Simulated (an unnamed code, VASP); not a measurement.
## Pt in VASP and in the unnamed code

```
CELL_PARAMETERS angstrom
2.53562 0.00000 0.00000
0.00000 2.53562 0.00000
0.00000 0.00000 2.53562
ATOMIC_POSITIONS crystal
Pt 0.00000 0.00000 0.00000
```

Alike in both runs: task relaxation of cell and atoms; functional r2SCAN; k mesh 12 × 12 × 12; occupations fermi-dirac, width 0.05 eV; collinear spin.

|  | VASP | unnamed code |
| --- | --- | --- |
| version | VASP 6.6.1 | unnamed code |
| potentials or method | VASP PAW PBE potentials, release 64 (Pt) | plane waves (500 eV) with PAW, scalar-relativistic |
| plane-wave cutoff (eV) | 600 | 500 |
| valence electrons in the cell | 10 | 18 |

|  | VASP | unnamed code | unnamed code less VASP |
| --- | --- | --- | --- |
| net moment per atom (μB) | 0.00 | 0.00 | 0.000 |
| relaxed volume (Å³/atom) | 17.68 | 17.64 | -0.040 |
| relaxed length of the cell vector where the two differ most in proportion (Å) | 2.605 | 2.603 | -0.0020 |

VASP's potentials were made for PBE, not for r2SCAN. VASP's potentials hold 10 valence electrons a cell and the unnamed code's 18, so a difference there can come from the potentials and not from the codes. The unnamed code's warnings: seeded moment not kept.

Neither program's run includes spin-orbit coupling.
